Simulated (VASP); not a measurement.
Set up this calculation in VASP 6.6.1, as the native input.

- Task: single point
- Functional: PBEsol
- Potentials or basis: VASP PAW PBE potentials, release 64 (Fe, Co)
- Cutoff: 400 eV
- k mesh: 1 × 1 × 1, shifted
- Occupations: fermi-dirac, width 0.0922 eV
- Spin: no spin polarisation
- Dipole correction: no
- Mended: yes
- Further INCAR settings: LREAL = Auto; ALGO = Normal; EDIFF = 1e-06; NBANDS = 116; ISYM = -1

The structure of Fe7Co lies in POSCAR:

```
Fe7Co
1.0
    6.5711100000     -0.2250530000      0.0875820000
   -0.2250530000      6.2965610000     -0.2020190000
    0.0875820000     -0.2020190000      6.5998730000
Fe Co
21 3
Direct
    0.9519816608      0.2873107291      0.8955256818
    0.7150584451      0.2080475357      0.5963100057
    0.7841933450      0.5172731814      0.4530171701
    0.3241314909      0.4705556646      0.9189020911
    0.3885769142      0.8199475364      0.0771277929
    0.4293910075      0.3839795485      0.5822566951
    0.0519306542      0.0442820107      0.1753757409
    0.4053014240      0.0116139988      0.4850828401
    0.8686662927      0.9479445308      0.7321024624
    0.1990539628      0.0752346548      0.8625322465
    0.0887775409      0.8204873368      0.3731377432
    0.6974367110      0.5213949491      0.7907121522
    0.5767651600      0.1913052594      0.9297516863
    0.0083035086      0.4220878818      0.1916817996
    0.6977568257      0.8515850754      0.3612833803
    0.0413942485      0.2082780845      0.4867946306
    0.3026357258      0.2784581776      0.1858281819
    0.4840454625      0.7931965577      0.7563230544
    0.6594480943      0.5506144854      0.1337543624
    0.7233801626      0.8724006686      0.0247855420
    0.7671076900      0.1721087821      0.2541570752
    0.0254714511      0.6772682031      0.0068910727
    0.1472111629      0.6025006304      0.6944329878
    0.3449521321      0.6265848787      0.3280057742
```

These files were run (other wordings do the same):

INCAR

```
SYSTEM = Fe7Co
  PREC = Accurate
  ENCUT = 400
  EDIFF = 1E-6
  ISMEAR = -1
  SIGMA = 0.0922
  LREAL = Auto
  LASPH = .True.
  NELM = 120
  ALGO = Normal
  ISIF = 2
  LWAVE = .False.
  LCHARG = .False.
  GGA = PS
  ISYM = -1
  NBANDS = 116
  GGA_COMPAT = .False.
```

KPOINTS

```
explicit points
1
Reciprocal
  0.25000000   0.25000000   0.25000000 1
```

Potentials or basis: VASP PAW PBE potentials, release 64 (Fe, Co).

The run is started by

```bash
$ cat potpaw_PBE.64/Fe/POTCAR potpaw_PBE.64/Co/POTCAR > POTCAR
$ mpirun -np 1 vasp_std > vasp.out
```

It gave:

- Pressure: -12.0 GPa
- Largest force: 3.385 eV/Å
- Band gap on the k mesh: zero (an odd number of electrons rules out a gap without spin polarisation)

Caveat: the atoms stand as in a frame of molecular dynamics; the PAW data sets were made with another functional, which shifts forces and pressure a little; the run has no spin polarisation.

It took 2.4 min on 1 thread of Intel(R) Xeon(R) 6975P-C (Granite Rapids) (shared host), peak memory 0.3 GiB.
